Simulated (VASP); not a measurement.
# AgI2 (P-3m1) in VASP: notebook

Runs on AgI2. Level: PBE+D3(BJ). Tasks: single point.

Everything below comes from runs of VASP 6.6.1. Logs are shortened: lines on timing, memory, paths and dates and some standing lists are left out, and cuts for length are marked.

## Step 1: The cell of the first run

It takes space group P-3m1 (No. 164, trigonal). Conventional cell: a = 4.260 Å, b = 4.260 Å, c = 5.858 Å, α = 90.00°, β = 90.00°, γ = 120.00°. Ag (site symmetry -3m) has 6 I at 2.94 Å within 3.9 Å. I (site symmetry 3m) has 3 Ag at 2.94 Å and 3 I at 3.61 Å within 3.9 Å.

## Step 2: Single point, PBE+D3(BJ)

INCAR

```
SYSTEM = AgI2
PREC = Accurate
ENCUT = 520
EDIFF = 1E-6
ISMEAR = 0
SIGMA = 0.1
LREAL = .False.
LASPH = .True.
NELM = 100
ALGO = Normal
ISIF = 2
LWAVE = .False.
LCHARG = .False.
GGA = PE
IVDW = 12
NBANDS = 20
```

KPOINTS

```
regular mesh
0
Gamma
  12 12 8
  0 0 0
```

POSCAR

```
AgI2
1.0
    4.2595214354      0.0000000000      0.0000000000
   -2.1297607177      3.6888537711      0.0000000000
    0.0000000000      0.0000000000      5.8575391087
Ag I
1 2
Direct
    0.0000000000      0.0000000000      0.0000000000
    0.3333333333      0.6666666667      0.2743120400
    0.6666666667      0.3333333333      0.7256879600
```

Potentials or basis: VASP PAW PBE potentials, release 64 (Ag, I).

Launch:

```sh
$ cat potpaw_PBE.64/Ag/POTCAR potpaw_PBE.64/I/POTCAR > POTCAR
$ mpirun -np 1 vasp_std > vasp.out
```

OUTCAR:

```text
SYSTEM = AgI2
   PREC = Accurate
   ENCUT = 520
   EDIFF = 1E-6
   ISMEAR = 0
   LREAL = .False.
   LASPH = .True.
   NELM = 100
   ISIF = 2
   GGA = PE
   IVDW = 12
 IVDW          = 12

 ion  position               nearest neighbor table
   1  0.000  0.000  0.000-   2 2.94   3 2.94   3 2.94   2 2.94   3 2.94   2 2.94
   2  0.333  0.667  0.274-   1 2.94   1 2.94   1 2.94
   3  0.667  0.333  0.726-   1 2.94   1 2.94   1 2.94

  LATTYP: Found a hexagonal cell.
 ALAT       =     4.2595214354
 C/A-ratio  =     1.3751636651

  Lattice vectors:

 A1 = (   4.2595214354,   0.0000000000,   0.0000000000)
 A2 = (  -2.1297607177,   3.6888537711,   0.0000000000)
 A3 = (   0.0000000000,   0.0000000000,   5.8575391087)

Analysis of symmetry for initial positions (statically):
=====================================================================
 Subroutine PRICEL returns:
 Original cell was already a primitive cell.

 Routine SETGRP: Setting up the symmetry group for a
 hexagonal supercell.

 Subroutine GETGRP returns: Found 12 space group operations
 (whereof 12 operations were pure point group operations)
 out of a pool of 24 trial point group operations.

The static configuration has the point symmetry D_3d.

Analysis of symmetry for dynamics (positions and initial velocities):
=====================================================================
 Subroutine PRICEL returns:
 Original cell was already a primitive cell.

 Routine SETGRP: Setting up the symmetry group for a
 hexagonal supercell.

 Subroutine GETGRP returns: Found 12 space group operations
 (whereof 12 operations were pure point group operations)
 out of a pool of 24 trial point group operations.

The dynamic configuration has the point symmetry D_3d.

 Subroutine INISYM returns: Found 12 space group operations
 (whereof 12 operations are pure point group operations),
 and found     1 'primitive' translations

----------------------------------------------------------------------------------------

                                     Primitive cell

  volume of cell :      92.0381

  direct lattice vectors                    reciprocal lattice vectors
     4.259521435  0.000000000  0.000000000     0.234768158  0.135543459  0.000000000
    -2.129760718  3.688853771  0.000000000     0.000000000  0.271086918  0.000000000
     0.000000000  0.000000000  5.857539109     0.000000000  0.000000000  0.170720158

  length of vectors
     4.259521435  4.259521435  5.857539109     0.271086918  0.271086918  0.170720158

  position of ions in fractional coordinates (direct lattice)
     0.000000000  0.000000000  0.000000000
     0.333333333  0.666666667  0.274312040
     0.666666667  0.333333333  0.725687960

  ion indices of the primitive-cell ions
   primitive index   ion index
                 1           1
                 2           2
                 3           3

----------------------------------------------------------------------------------------

 KPOINTS: regular mesh

Automatic generation of k-mesh.
 Grid dimensions read from file:
 generate k-points for:   12   12    8

 Generating k-lattice:

  Cartesian coordinates                     Fractional coordinates (reciprocal lattice)
     0.019564013  0.011295288  0.000000000     0.083333333  0.000000000  0.000000000
     0.000000000  0.022590577  0.000000000     0.000000000  0.083333333  0.000000000
     0.000000000  0.000000000  0.021340020     0.000000000  0.000000000  0.125000000

  Length of vectors
     0.022590577  0.022590577  0.021340020

  Shift w.r.t. Gamma in fractional coordinates (k-lattice)
     0.000000000  0.000000000  0.000000000

 Subroutine IBZKPT returns following result:
 ===========================================

 Found    131 irreducible k-points:

 Following reciprocal coordinates:
            Coordinates               Weight
  0.000000  0.000000  0.000000      1.000000
  0.083333  0.000000  0.000000      6.000000
  0.166667 -0.000000  0.000000      6.000000
  0.250000 -0.000000  0.000000      6.000000
  0.333333  0.000000  0.000000      6.000000
  0.416667  0.000000  0.000000      6.000000
[... 16 lines left out ...]
  0.166667 -0.000000  0.125000      6.000000
  0.000000  0.166667  0.125000      6.000000
 [... further k-points ...]
   k-points           NKPTS =    131   k-points in BZ     NKDIM =    131   number of bands    NBANDS=     20
   number of dos      NEDOS =    301   number of ions     NIONS =      3
   total plane-waves  NPLWV =  49152
   dimension x,y,z NGX =    32 NGY =   32 NGZ =   48
   dimension x,y,z NGXF=    64 NGYF=   64 NGZF=   96
   ions per type =               1   2
   NGX,Y,Z   is equivalent  to a cutoff of  12.49, 12.49, 13.62 a.u.
   NGXF,Y,Z  is equivalent  to a cutoff of  24.98, 24.98, 27.25 a.u.
 SYSTEM =  AgI2
   PREC   = accura    normal or accurate (medium, high low for compatibility)
   ISTART =      0    job   : 0-new  1-cont  2-samecut
   ICHARG =      2    charge: 1-file 2-atom 10-const
   ISPIN  =      1    spin polarized calculation?
   LNONCOLLINEAR =      F non collinear calculations
   LSORBIT =      F    spin-orbit coupling
   LASPH  =      T    aspherical Exc in radial PAW
   ENCUT  =  520.0 eV  38.22 Ry    6.18 a.u.   7.92  7.92 10.89*2*pi/ulx,y,z
   NELM   =    100;   NELMIN=  2; NELMDL= -5     # of ELM steps
   EDIFF  = 0.1E-05   stopping-criterion for ELM
   LREAL  =      F    real-space projection
   EDIFFG = 0.1E-04   stopping-criterion for IOM
   NSW    =      0    number of steps for IOM
   IBRION =     -1    ionic relax: 0-MD 1-quasi-New 2-CG
   NFREE  =      0    steps in history (QN), initial steepest desc. (CG)
   ISIF   =      2    stress and relaxation
   ISYM   =      2    0-nonsym 1-usesym 2-fastsym
   POTIM  = 0.5000    time-step for ionic-motion
   TEBEG  =    0.0;   TEEND  =   0.0 temperature during run
   PSTRESS=    0.0 pullay stress
   NELECT =      25.0000    total number of electrons
   NUPDOWN=      -1.0000    fix difference up-down
   EMIN   =  10.00;   EMAX   =-10.00  energy-range for DOS
   EFERMI =   0.00;   METHOD = LEGACY
   ISMEAR =     0;   SIGMA  =   0.10  broadening in eV -4-tet -1-fermi 0-gaus
   EFERMI_NEDOS =   21; number of points for ismear=-14 and -15
   IALGO  =     38    algorithm
   IMIX   =      4    mixing-type and parameters
     AMIX     =   0.40;   BMIX     =  1.00
     AMIX_MAG =   1.60;   BMIX_MAG =  1.00
  volume/ion in A,a.u.               =      30.68       207.03
  Fermi-wavevector in a.u.,A,eV,Ry     =   1.060227  2.003539 15.294066  1.124082
  Thomas-Fermi vector in A             =   2.195601
   LORBIT       =      0    0 simple, 1 ext, 2 COOP (PROOUT), +10 PAW based schemes
   GGA     = PE    functional components
   LHFCALC =     F    Hartree Fock is set to
   AEXX    =    0.0000 exact exchange contribution
   IVDW    =    12    specifies the selected vdW correction
   LEPSILON=     F    determine dielectric tensor
   LRPA    =     F    only Hartree local field effects (RPA)
 non-spin polarized calculation
 Gauss-broadening in eV      SIGMA  =   0.10
  energy-cutoff  :      520.00
  volume of cell :       92.04
 maximum number of plane-waves:      2499
   NGX = 15   NGY = 15   NGZ = 21

 number of electron      24.9999998 magnetization

 Free energy of the ion-electron system (eV)
  ---------------------------------------------------
  ext. energy  EPLUGINS =         0.00000000
  ---------------------------------------------------
  free energy    TOTEN  =        -5.94080933 eV

  energy without entropy =       -5.92282391  energy(sigma->0) =       -5.93181662

 E-fermi :   4.7503     XC(G=0):  -9.3297

 val. band max:        4.7424692922   @ k =   0.3333   0.0833   0.0000
 cond. band min:       4.7534341609   @ k =   0.2500   0.1667   0.5000
 fundamental gap:      0.0109648687
 Fermi energy:         4.7502712705

 k-point     1 :       0.0000    0.0000    0.0000
  band No.  band energies     occupation
      1      -8.4448      2.00000
      2      -7.1049      2.00000
      3      -0.2238      2.00000
      4       0.4129      2.00000
      5       0.4129      2.00000
      6       1.2524      2.00000
[... 12 lines left out ...]
     19      14.1160      0.00000
     20      14.1161      0.00000

 k-point     2 :       0.0833    0.0000    0.0000
  band No.  band energies     occupation
      1      -8.4071      2.00000
      2      -7.1081      2.00000
      3      -0.1618      2.00000
      4       0.4298      2.00000
      5       0.4338      2.00000
      6       1.2316      2.00000
[... 12 lines left out ...]
     19      13.4827      0.00000
     20      13.6382      0.00000

 k-point     3 :       0.1667   -0.0000    0.0000
  band No.  band energies     occupation
      1      -8.2988      2.00000
      2      -7.1203      2.00000
      3       0.0137      2.00000
      4       0.4754      2.00000
      5       0.5036      2.00000
      6       1.1470      2.00000
[... 12 lines left out ...]
     19      12.6593      0.00000
     20      13.2680      0.00000

 k-point     4 :       0.2500   -0.0000    0.0000
  band No.  band energies     occupation
      1      -8.1339      2.00000
      2      -7.1483      2.00000
      3       0.2604      2.00000
      4       0.5337      2.00000
      5       0.6491      2.00000
      6       0.9079      2.00000
[... 12 lines left out ...]
     19      12.4033      0.00000
     20      13.5358      0.00000

 k-point     5 :       0.3333    0.0000    0.0000
  band No.  band energies     occupation
      1      -7.9372      2.00000
      2      -7.2008      2.00000
      3       0.4653      2.00000
      4       0.5091      2.00000
      5       0.5810      2.00000
      6       0.9311      2.00000
[... 12 lines left out ...]
     19      12.9484      0.00000
     20      14.3541      0.00000

 k-point     6 :       0.4167    0.0000    0.0000
  band No.  band energies     occupation
      1      -7.7482      2.00000
      2      -7.2791      2.00000
      3       0.1235      2.00000
      4       0.6041      2.00000
      5       0.6783      2.00000
      6       1.2363      2.00000
[... 12 lines left out ...]
     19      13.8413      0.00000
     20      15.4162      0.00000

 k-point     7 :       0.5000   -0.0000    0.0000
  band No.  band energies     occupation
      1      -7.6512      2.00000
      2      -7.3343      2.00000
      3      -0.0088      2.00000
      4       0.6096      2.00000
      5       0.7580      2.00000
      6       1.3611      2.00000
[... 12 lines left out ...]
     19      14.4092      0.00000
     20      15.7804      0.00000
[... 277 lines left out ...]
 k-point    20 :       0.0000    0.0000    0.1250
  band No.  band energies     occupation
      1      -8.4060      2.00000
      2      -7.1701      2.00000
      3      -0.1059      2.00000
      4       0.4199      2.00000
      5       0.4199      2.00000
      6       1.2517      2.00000
[... 12 lines left out ...]
     19      13.5963      0.00000
     20      13.6815      0.00000

 k-point    21 :       0.0833    0.0000    0.1250
  band No.  band energies     occupation
      1      -8.3691      2.00000
      2      -7.1707      2.00000
      3      -0.0589      2.00000
      4       0.4352      2.00000
      5       0.4480      2.00000
      6       1.2336      2.00000
[... 12 lines left out ...]
     19      13.6248      0.00000
     20      13.6405      0.00000

 k-point    22 :       0.0000    0.0833    0.1250
  band No.  band energies     occupation
      1      -8.3695      2.00000
      2      -7.1699      2.00000
      3      -0.0685      2.00000
      4       0.4241      2.00000
      5       0.4635      2.00000
      6       1.2264      2.00000
[... 12 lines left out ...]
     19      13.3721      0.00000
     20      14.0575      0.00000

 k-point    23 :       0.1667   -0.0000    0.1250
  band No.  band energies     occupation
      1      -8.2621      2.00000
      2      -7.1770      2.00000
      3       0.0914      2.00000
      4       0.5011      2.00000
      5       0.5029      2.00000
      6       1.1627      2.00000
[... 12 lines left out ...]
     19      12.9268      0.00000
     20      13.6246      0.00000

 k-point    24 :       0.0000    0.1667    0.1250
  band No.  band energies     occupation
      1      -8.2652      2.00000
      2      -7.1710      2.00000
      3       0.0172      2.00000
      4       0.4553      2.00000
      5       0.5829      2.00000
      6       1.1191      2.00000
[... 12 lines left out ...]
     19      13.0141      0.00000
     20      13.2608      0.00000

 [... further k-points ...]

------------------------ aborting loop because EDIFF is reached ----------------------------------------

 Edisp (eV)   -1.17624

 E8    (eV) :    -0.5238

  FORCE on cell =-STRESS in cart. coord.  units (eV):
  Direction    XX          YY          ZZ          XY          YZ          ZX
  --------------------------------------------------------------------------------------
  -------------------------------------------------------------------------------------
  Total      -0.01389    -0.01389    -0.02376    -0.00000     0.00000     0.00000
  in kB      -0.24177    -0.24177    -0.41364    -0.00000     0.00000     0.00000
  external pressure =       -0.30 kB  Pullay stress =        0.00 kB

 VOLUME and BASIS-vectors are now :
 -----------------------------------------------------------------------------
  energy-cutoff  :      520.00
  volume of cell :       92.04
      direct lattice vectors                 reciprocal lattice vectors
     4.259521435  0.000000000  0.000000000     0.234768158  0.135543459  0.000000000
    -2.129760718  3.688853771  0.000000000     0.000000000  0.271086918  0.000000000
     0.000000000  0.000000000  5.857539109     0.000000000  0.000000000  0.170720158

 POSITION                                       TOTAL-FORCE (eV/Angst)
 -----------------------------------------------------------------------------------
      0.00000      0.00000      0.00000         0.000000      0.000000      0.000000
     -0.00000      2.45924      1.60679         0.000000     -0.000000     -0.002221
      2.12976      1.22962      4.25075        -0.000000      0.000000      0.002221
 -----------------------------------------------------------------------------------
    total drift:                                0.000000      0.000000     -0.000000

  FREE ENERGIE OF THE ION-ELECTRON SYSTEM (eV)
  ---------------------------------------------------
  free  energy   TOTEN  =        -7.1170445089 eV

  energy  without entropy=       -7.0990590871  energy(sigma->0) =       -7.10805180
```

It took 1.8 min on 1 thread of Intel Xeon Platinum 8375C at 2.90GHz (Ice Lake), shared host; peak memory 0.38 GiB.

What came out:

| Item | Value |
| --- | --- |
| Free energy | -7.1170 eV |
| Pressure | 0.0 GPa |
| Dispersion energy per atom | -0.392 eV |

Forces in eV/Å, atoms in the order of the input:
```
Ag   0.000  0.000  0.000
I    0.000  0.000 -0.002
I    0.000  0.000  0.002
```

Caveat: spin-orbit coupling is left out, which moves the levels of the heavy elements; an odd number of electrons without spin polarisation forces a metal; a magnetic or distorted state may lie lower; pairwise dispersion overbinds metals, which lowers pressure and volume.

## Step 3: Single point, PBE+D3(BJ)

INCAR

```
PREC = Accurate
ENCUT = 520
EDIFF = 1E-6
ISMEAR = 0
SIGMA = 0.1
LREAL = F
LASPH = T
NELM = 100
ALGO = Normal
ISIF = 2
LWAVE = F
LCHARG = F
GGA = PE
IVDW = 12
NBANDS = 20
```

KPOINTS

```
Automatic mesh
0
Gamma
  12 12 8
```

POSCAR is that of step 2.

Potentials or basis: VASP PAW PBE potentials, release 64 (Ag, I).

Launch:

```sh
$ cat potpaw_PBE.64/Ag/POTCAR potpaw_PBE.64/I/POTCAR > POTCAR
$ mpirun -np 1 vasp_std > vasp.out
```

Wall time 1.8 min (1 thread of Intel Xeon Platinum 8375C at 2.90GHz (Ice Lake), shared host); peak memory 0.38 GiB.

Results (log left out):

- Free energy: -7.1170 eV
- Pressure: 0.0 GPa
- Dispersion energy per atom: -0.392 eV

Forces on the atoms (eV/Å):
```
Ag   0.000  0.000  0.000
I    0.000  0.000 -0.002
I    0.000  0.000  0.002
```

Levels at points of the mesh, in eV from the Fermi level:
| k point | band 10 | band 11 | band 12 | band 13 | band 14 | band 15 | band 16 | band 17 |
| --- | --- | --- | --- | --- | --- | --- | --- | --- |
| (0.00, 0.00, 0.00) | -0.83 | -0.52 | -0.52 | -0.01 | 3.04 | 4.07 | 6.59 | 6.59 |
| (0.50, 0.00, 0.00) | -2.77 | -2.55 | -0.91 | 0.23 | 3.73 | 5.29 | 5.39 | 6.30 |
| (0.00, 0.00, 0.50) | -1.38 | -1.38 | 0.11 | 0.11 | 4.60 | 4.71 | 6.03 | 6.03 |
| (0.50, 0.00, 0.50) | -1.71 | -1.20 | -0.88 | -0.29 | 3.43 | 4.81 | 6.11 | 7.47 |

Caveat: spin-orbit coupling is left out, which moves the levels of the heavy elements; an odd number of electrons without spin polarisation forces a metal; a magnetic or distorted state may lie lower; pairwise dispersion overbinds metals, which lowers pressure and volume.
